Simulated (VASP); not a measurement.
The system is MnAs.

```xyz
4
Lattice="3.7100 0.0000 0.0000 -1.8550 3.2130 0.0000 0.0000 0.0000 5.6910" Properties=species:S:1:pos:R:3 pbc="T T T"
As    1.8550    1.0710    4.2683
As    0.0000    2.1420    1.4227
Mn    0.0000    0.0000    2.8455
Mn    0.0000    0.0000    0.0000
```

Program: VASP 6.6.1. Alike in all runs: task single point; spin collinear, ferromagnetic start; cell as given.

**Question.** Order these runs on this cell by their pressure, lowest first.
A. level PBEsol; potentials or basis VASP PAW PBE potentials, release 64 (As, Mn_pv); k mesh 8 × 8 × 5; cutoff (eV) 520; smearing fermi-dirac 0.05 eV
B. level LDA; potentials or basis VASP PAW LDA potentials, release 64 (As, Mn_pv); k mesh 8 × 8 × 5; cutoff (eV) 520; smearing fermi-dirac 0.05 eV
C. level r2SCAN; potentials or basis VASP PAW PBE potentials, release 64 (As, Mn_pv); k mesh 8 × 8 × 5; cutoff (eV) 520; smearing fermi-dirac 0.05 eV
D. level PBE; potentials or basis VASP PAW PBE potentials, release 64 (As, Mn_pv); k mesh 8 × 8 × 5; cutoff (eV) 520; smearing gaussian 0.012 eV
E. level PBE-based screened hybrid with 25 % exact exchange; potentials or basis VASP PAW PBE potentials, release 64 (As, Mn_pv); k mesh 4 × 4 × 3; cutoff (eV) 400; smearing fermi-dirac 0.05 eV; grid for exact exchange (PRECFOCK) Normal; share of exact exchange 0.25; screening parameter 0.3 1/Å

**Answer.** B (-15.2 GPa), A (-8.5 GPa), D (-3.2 GPa), C (1.9 GPa), E (8.6 GPa).

Caveats: some runs use coarse meshes; the run started ferromagnetic, and an antiferromagnetic order may lie lower in energy; the cell stands under tension (at least some runs); the PAW data sets were made with another functional, which shifts forces and pressure a little (at least some runs).

Run times: 5 timed runs behind this (inputs of 4 atoms) needed 51 s to 1.9 h of wall time each (median 61 s), on one MPI rank of AMD EPYC 7R13 or Intel Xeon 6975P-C (Granite Rapids). Of these: LDA single point, 51 s; PBE single point, 57 s; PBEsol single point, 61 s; r2SCAN single point, 3.1 min. Launch command: `mpirun -np 1 vasp_std > vasp.out`. This isn't a like-for-like benchmark. The hosts were shared with other jobs.
